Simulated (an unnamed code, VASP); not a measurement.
GaN in VASP and in the unnamed code

```
Ga N
1.0
     2.25350   -2.25350    0.00000
     2.25350    0.00000   -2.25350
    12.76969    7.13616    7.13616
Ga N
6 6
Direct
  0.61461 0.61461 0.06247
  0.25353 0.25353 0.89580
  0.14240 0.14240 0.22913
  0.19796 0.19796 0.56247
  0.67018 0.67018 0.39580
  0.72575 0.72575 0.72913
  0.30213 0.30213 0.43747
  0.77434 0.77434 0.27080
  0.82991 0.82991 0.60413
  0.88548 0.88548 0.93747
  0.35769 0.35769 0.77080
  0.24656 0.24656 0.10413
```

Alike in both runs: task single point; functional PBE; k mesh 10 × 10 × 2; occupations gaussian, width 0.05 eV; no spin polarisation.

|  | VASP | unnamed code |
| --- | --- | --- |
| version | VASP 6.6.1 | unnamed code |
| potentials or method | VASP PAW PBE potentials, release 64 (Ga_d, N), cutoff 520 eV | scalar-relativistic, plane waves, PAW |
| valence electrons in the cell | 108 | 108 |

The unnamed code gave:

| Property | Result |
| --- | --- |
| gap on the k mesh at the Fermi level (eV) | 1.46 |
| least direct gap on the mesh (eV) | 1.46 |
| pressure (GPa) | 4.1 |
| traceless stress, the component that is largest in VASP (GPa) | -2.51 |
| rms of the force components (eV/Å) | 0.312 |

Task: Which values does VASP return?

Result: gap on the k mesh at the Fermi level (eV): 1.47; least direct gap on the mesh (eV): 1.47; pressure (GPa): 4.2; traceless stress, the component that is largest in VASP (GPa): -2.52; rms of the force components (eV/Å): 0.310.

Atom by atom the forces differ by 0.003 eV/Å (rms over components).

How long it took:

|  | VASP | unnamed code |
| --- | --- | --- |
| wall time | not given | 11 s |
| run on | 1 core | 2 threads |
| processor | Intel Xeon 8259CL | AMD EPYC 9R45 (Zen 5) |
| launch command | `mpirun -np 1 vasp_std > vasp.out` | `dft run input.yaml --threads 2 --pin off --max-ram 5120MiB --backend cpu --events-out ev --progress --plain --runs-dir out` |

Each run was timed once on a shared host, so it is rough. A time includes anything else that the run computed. The unnamed code was a development build.
